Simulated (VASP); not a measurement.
# TeW (Fm-3m) in VASP: further runs

Runs on TeW. Level: PBEsol. Tasks: single point.

Everything below comes from runs of VASP 6.6.1. Logs are shortened: lines on timing, memory, paths and dates and some standing lists are left out, and cuts for length are marked.

**1. The cell of the first run**

Symmetry: Fm-3m, No. 225, cubic system. The conventional cell has a = 5.566 Å, b = 5.566 Å, c = 5.566 Å, α = 90.00°, β = 90.00°, γ = 90.00°. W (site symmetry m-3m) has 6 Te at 2.78 Å within 3.7 Å. Te (site symmetry m-3m) has 6 W at 2.78 Å within 3.7 Å.

**2. Single point, PBEsol, collinear spin**

File INCAR:

```
SYSTEM = TeW
PREC = Accurate
ENCUT = 520
EDIFF = 1E-7
ISMEAR = 0
SIGMA = 0.1
LREAL = .FALSE.
LASPH = .TRUE.
NELM = 150
ALGO = Normal
ISIF = 2
LWAVE = .FALSE.
LCHARG = .FALSE.
ISPIN = 2
MAGMOM = 0.5 0
LORBIT = 11
LMAXMIX = 4
GGA = PS
NBANDS = 21
```

File KPOINTS:

```
regular mesh
0
G
  14 14 14
  0 0 0
```

File POSCAR:

```
TeW
1.0
    0.0000000000      2.7828287135      2.7828287135
    2.7828287135      0.0000000000      2.7828287135
    2.7828287135      2.7828287135      0.0000000000
W Te
1 1
Direct
    0.0000000000      0.0000000000      0.0000000000
    0.5000000000      0.5000000000      0.5000000000
```

Potentials or basis: VASP PAW PBE potentials, release 64 (W_sv, Te).

Run with:

```console
$ cat potpaw_PBE.64/W_sv/POTCAR potpaw_PBE.64/Te/POTCAR > POTCAR
$ mpirun -np 1 vasp_std > vasp.out
```

OUTCAR:

```text
SYSTEM = TeW
   PREC = Accurate
   ENCUT = 520
   EDIFF = 1E-7
   ISMEAR = 0
   LREAL = .FALSE.
   LASPH = .TRUE.
   NELM = 150
   ISIF = 2
   ISPIN = 2
   LORBIT = 11
   GGA = PS

 ion  position               nearest neighbor table
   1  0.000  0.000  0.000-   2 2.78   2 2.78   2 2.78   2 2.78   2 2.78   2 2.78
   2  0.500  0.500  0.500-   1 2.78   1 2.78   1 2.78   1 2.78   1 2.78   1 2.78

  LATTYP: Found a face centered cubic cell.
 ALAT       =     5.5656574270

  Lattice vectors:

 A1 = (   0.0000000000,   2.7828287135,   2.7828287135)
 A2 = (   2.7828287135,   0.0000000000,   2.7828287135)
 A3 = (   2.7828287135,   2.7828287135,   0.0000000000)

Analysis of symmetry for initial positions (statically):
=====================================================================
 Subroutine PRICEL returns:
 Original cell was already a primitive cell.

 Routine SETGRP: Setting up the symmetry group for a
 face centered cubic supercell.

 Subroutine GETGRP returns: Found 48 space group operations
 (whereof 48 operations were pure point group operations)
 out of a pool of 48 trial point group operations.

The static configuration has the point symmetry O_h .

Analysis of symmetry for dynamics (positions and initial velocities):
=====================================================================
 Subroutine PRICEL returns:
 Original cell was already a primitive cell.

 Routine SETGRP: Setting up the symmetry group for a
 face centered cubic supercell.

 Subroutine GETGRP returns: Found 48 space group operations
 (whereof 48 operations were pure point group operations)
 out of a pool of 48 trial point group operations.

The dynamic configuration has the point symmetry O_h .

Analysis of structural, dynamic, and magnetic symmetry:
=====================================================================
 Subroutine PRICEL returns:
 Original cell was already a primitive cell.

 Routine SETGRP: Setting up the symmetry group for a
 face centered cubic supercell.

 Subroutine GETGRP returns: Found 48 space group operations
 (whereof 48 operations were pure point group operations)
 out of a pool of 48 trial point group operations.

The overall configuration has the point symmetry O_h .

 Subroutine INISYM returns: Found 48 space group operations
 (whereof 48 operations are pure point group operations),
 and found     1 'primitive' translations

----------------------------------------------------------------------------------------

[... 116 lines left out ...]
   LORBIT       =     11    0 simple, 1 ext, 2 COOP (PROOUT), +10 PAW based schemes
   GGA     = PS    functional components
   LHFCALC =     F    Hartree Fock is set to
   AEXX    =    0.0000 exact exchange contribution
   IVDW    =     0    specifies the selected vdW correction
   LEPSILON=     F    determine dielectric tensor
   LRPA    =     F    only Hartree local field effects (RPA)
 spin polarized calculation
 Gauss-broadening in eV      SIGMA  =   0.10
  energy-cutoff  :      520.00
  volume of cell :       43.10
 maximum number of plane-waves:      1211
 NGX is ok and might be reduce to    30

 number of electron      20.0000001 magnetization      -0.0016316

 number of electron      20.0000001 magnetization       0.0003446

 Free energy of the ion-electron system (eV)
  ---------------------------------------------------
  ext. energy  EPLUGINS =         0.00000000
  ---------------------------------------------------
  free energy    TOTEN  =       -14.36997130 eV

  energy without entropy =      -14.34796377  energy(sigma->0) =      -14.35896754

 E-fermi :   9.9555     XC(G=0): -11.6262

 val. band max:        9.9540048271   @ k =  -0.4286   0.1429   0.0000
 cond. band min:       9.9594543323   @ k =   0.1429   0.0714   0.0000
 fundamental gap:      0.0054495052
 Fermi energy:         9.9554678241

 spin component 1

 k-point     1 :       0.0000    0.0000    0.0000
  band No.  band energies     occupation
      1     -64.2537      1.00000
      2     -28.4895      1.00000
      3     -28.4895      1.00000
      4     -28.4895      1.00000
      5      -4.4080      1.00000
      6       8.2426      1.00000
[... 565 lines left out ...]
     20      23.4118      0.00000
     21      24.1347      0.00000

 [... further k-points ...]

 spin component 2

 k-point     1 :       0.0000    0.0000    0.0000
  band No.  band energies     occupation
      1     -64.2536      1.00000
      2     -28.4893      1.00000
      3     -28.4893      1.00000
      4     -28.4893      1.00000
      5      -4.4080      1.00000
      6       8.2428      1.00000
[... 565 lines left out ...]
     20      23.4119      0.00000
     21      24.1348      0.00000

 [... further k-points ...]

------------------------ aborting loop because EDIFF is reached ----------------------------------------

  FORCE on cell =-STRESS in cart. coord.  units (eV):
  Direction    XX          YY          ZZ          XY          YZ          ZX
  --------------------------------------------------------------------------------------
  -------------------------------------------------------------------------------------
  Total       -0.7743495     -0.7743495     -0.7743495      0.0000000     -0.0000000      0.0000000
  in kB      -28.7844647    -28.7844647    -28.7844647      0.0000000     -0.0000000      0.0000000
  external PRESSURE =     -28.7844647 kB  Pullay stress =       0.0000000 kB

 VOLUME and BASIS-vectors are now :
 -----------------------------------------------------------------------------
  energy-cutoff  :      520.00
  volume of cell :       43.10
      direct lattice vectors                 reciprocal lattice vectors
     0.000000000  2.782828713  2.782828713    -0.179673293  0.179673293  0.179673293
     2.782828713  0.000000000  2.782828713     0.179673293 -0.179673293  0.179673293
     2.782828713  2.782828713  0.000000000     0.179673293  0.179673293 -0.179673293

 POSITION                                       TOTAL-FORCE (eV/Angst)
 -----------------------------------------------------------------------------------
      0.00000      0.00000      0.00000         0.000000      0.000000      0.000000
      2.78283      2.78283      2.78283        -0.000000     -0.000000     -0.000000
 -----------------------------------------------------------------------------------
    total drift:                               -0.000000      0.000000      0.000000

  FREE ENERGIE OF THE ION-ELECTRON SYSTEM (eV)
  ---------------------------------------------------
  free  energy   TOTEN  =       -14.3699713035 eV

  energy  without entropy=      -14.3479637743  energy(sigma->0) =      -14.35896754

 total charge

# of ion       s       p       d       tot
------------------------------------------
    1        2.332   6.125   3.492  11.948
    2        1.328   1.989   0.150   3.466
--------------------------------------------------
tot          3.659   8.114   3.641  15.415

 magnetization (x)

# of ion       s       p       d       tot
------------------------------------------
    1        0.000   0.000   0.000   0.000
    2       -0.000  -0.000   0.000  -0.000
--------------------------------------------------
tot          0.000  -0.000   0.000   0.000
```

OSZICAR:

```text
N       E                     dE             d eps       ncg     rms          rms(c)
DAV:   1     0.144159274315E+03    0.14416E+03   -0.90751E+03  8736   0.916E+02
DAV:   2    -0.922789081091E+01   -0.15339E+03   -0.14828E+03  9685   0.274E+02
DAV:   3    -0.147020844051E+02   -0.54742E+01   -0.53956E+01 10574   0.479E+01
[... 16 lines left out ...]
DAV:  20    -0.143699723491E+02   -0.31456E-05   -0.18409E-05  9771   0.200E-02    0.561E-02
DAV:  21    -0.143699713102E+02    0.10388E-05   -0.37978E-06  9271   0.108E-02    0.226E-02
DAV:  22    -0.143699728960E+02   -0.15857E-05   -0.36986E-06  9411   0.106E-02    0.533E-03
DAV:  23    -0.143699722275E+02    0.66844E-06   -0.45236E-07  9226   0.358E-03    0.466E-03
DAV:  24    -0.143699713863E+02    0.84122E-06   -0.11253E-06  9171   0.568E-03    0.180E-03
DAV:  25    -0.143699713035E+02    0.82788E-07   -0.34666E-07  9284   0.315E-03
   1 F= -.14369971E+02 E0= -.14358968E+02  d E =-.220075E-01  mag=    -0.0002
```

stdout:

```text
POSCAR found type information on POSCAR W Te
 POSCAR found :  2 types and       2 ions
 scaLAPACK will be used
 -----------------------------------------------------------------------------
|                                                                             |
|                                                                             |
|     You enforced a specific xc type in the INCAR file but a different       |
|     I HOPE YOU KNOW WHAT YOU ARE DOING!                                     |
|                                                                             |
 -----------------------------------------------------------------------------

 LDA part: xc-table for (Slater+PW92), standard interpolation
 POSCAR, INCAR and KPOINTS ok, starting setup
 FFT: planning ... GRIDC
 FFT: planning ... GRID_SOFT
 FFT: planning ... GRID
 WAVECAR not read
 entering main loop
```

Wall time 2.4 min (1 thread of Intel Xeon 6975P-C (Granite Rapids), shared host); peak memory 0.29 GiB.

Results:

```yaml
Free_energy: -14.3700 eV
Pressure: -2.9 GPa
Band_gap_on_the_k_mesh: zero (filled and empty bands overlap)
Net_moment: 0.00 μB per cell
Valence_electrons_inside_the_program's_atomic_spheres: W 11.95; Te 3.47
```

Caveat: the PAW data sets were made with another functional, which shifts forces and pressure a little; spin-orbit coupling is left out, which moves the levels of the heavy elements.

[end of part 1 of 2]
